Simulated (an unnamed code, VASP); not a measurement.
**HfH2F2: VASP beside the unnamed code**

```
Hf H F
1.0
    -2.20880    2.20880    3.01829
     2.20880   -2.20880    3.01829
     2.20880    2.20880   -3.01829
Hf H F
1 2 2
Direct
  0.00000 0.00000 0.00000
  0.75000 0.25000 0.50000
  0.25000 0.75000 0.50000
  0.31809 0.31809 0.00000
  0.68191 0.68191 0.00000
```

Change from the starting cell: species swapped into the NdNi2Sn2 type (I4/mmm, No. 139).

Alike in both runs: task relaxation of cell and atoms; functional PBE; k mesh 12 × 12 × 12; occupations gaussian, width 0.1 eV; no spin polarisation.

|  | VASP | unnamed code |
| --- | --- | --- |
| version | VASP 6.6.1 | unnamed code |
| potentials or method | VASP PAW PBE potentials, release 64 (Hf_pv, H, F) | scalar-relativistic, plane waves, PAW |
| plane-wave cutoff (eV) | 600 | 420 |
| valence electrons in the cell | 26 | 42 |

The unnamed code gave:

| Quantity | Value |
| --- | --- |
| gap on the k mesh at the Fermi level, each at its own relaxed structure (eV) | none |
| relaxed volume (Å³/atom) | 11.88 |
| relaxed length of the cell vector where the two differ most in proportion (Å) | 4.354 |

**Question.** Estimate VASP's values.

**Answer.** gap on the k mesh at the Fermi level, each at its own relaxed structure (eV): none; relaxed volume (Å³/atom): 11.74; relaxed length of the cell vector where the two differ most in proportion (Å): 4.338.

A gap of «none» marks a metal or a gap that the smearing closes. VASP's potentials hold 26 valence electrons a cell and the unnamed code's 42, so a difference there can come from the potentials and not from the codes.

Neither program's run includes spin-orbit coupling.

How long it took:

|  | VASP | unnamed code |
| --- | --- | --- |
| wall time | not given | 94 s |
| run on | 1 core | 1 thread |
| processor | Intel Xeon 8259CL | Arm Neoverse V1 |
| launch command | `mpirun -np 1 vasp_std > vasp.out` | `dft run input.yaml --threads 1 --pin off --max-ram 2560MiB --backend cpu --events-out ev --progress --plain --runs-dir out` |

Each time is that of a single run on a host shared with other jobs, which can slow it. The unnamed code's time covers its whole relaxation, of 7 steps. The unnamed code was a development build. These times show the scale of the cost.
